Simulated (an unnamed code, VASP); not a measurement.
**AlHgSe2: VASP beside the unnamed code**

```
Al Hg Se
1.0
     3.77768    0.00000    0.00000
    -1.88884    3.27157    0.00000
     0.00000    0.00000    7.45509
Al Hg Se
1 1 2
Direct
  0.00000 0.00000 0.50000
  0.00000 0.00000 0.00000
  0.33333 0.66667 0.68900
  0.66667 0.33333 0.31100
```

Alike in both runs: functional PBE; k mesh 15 × 15 × 6; occupations gaussian, width 0.1 eV; no spin polarisation.

The unnamed code relaxed the structure, and its values are those at the end. VASP's run is a single point on that final structure, the one shown.

|  | VASP | unnamed code |
| --- | --- | --- |
| version | VASP 6.6.1 | unnamed code |
| potentials or method | VASP PAW PBE potentials, release 64 (Al, Hg, Se) | scalar-relativistic, plane waves, PAW |
| plane-wave cutoff (eV) | 520 | 420 |
| valence electrons in the cell | 27 | 55 |

|  | VASP | unnamed code | unnamed code less VASP |
| --- | --- | --- | --- |
| gap on the k mesh at the Fermi level (eV) | none | none | - |
| pressure (GPa) | 0.1 | 0.0 | -0.07 |
| rms of the force components (eV/Å) | 0.006 | 0.004 | -0.0023 |

A gap of «none» marks a metal or a gap that the smearing closes. VASP's potentials hold 27 valence electrons a cell and the unnamed code's 55, so a difference there can come from the potentials and not from the codes.

Spin-orbit coupling is off throughout.

Cost of the runs:

|  | VASP | unnamed code |
| --- | --- | --- |
| wall time | not given | 101 s |
| run on | 1 core | 1 thread |
| processor | Intel Xeon Platinum 8488C (Sapphire Rapids) | Arm Neoverse V1 |
| launch command | `mpirun -np 1 vasp_std > vasp.out` | `dft run input.yaml --threads 1 --pin off --max-ram 2048MiB --backend cpu --events-out ev --progress --plain --runs-dir out` |

Each run was timed once on a host shared with other jobs, which can slow it. The unnamed code's time covers its whole relaxation, of 4 steps. The unnamed code was a development build.
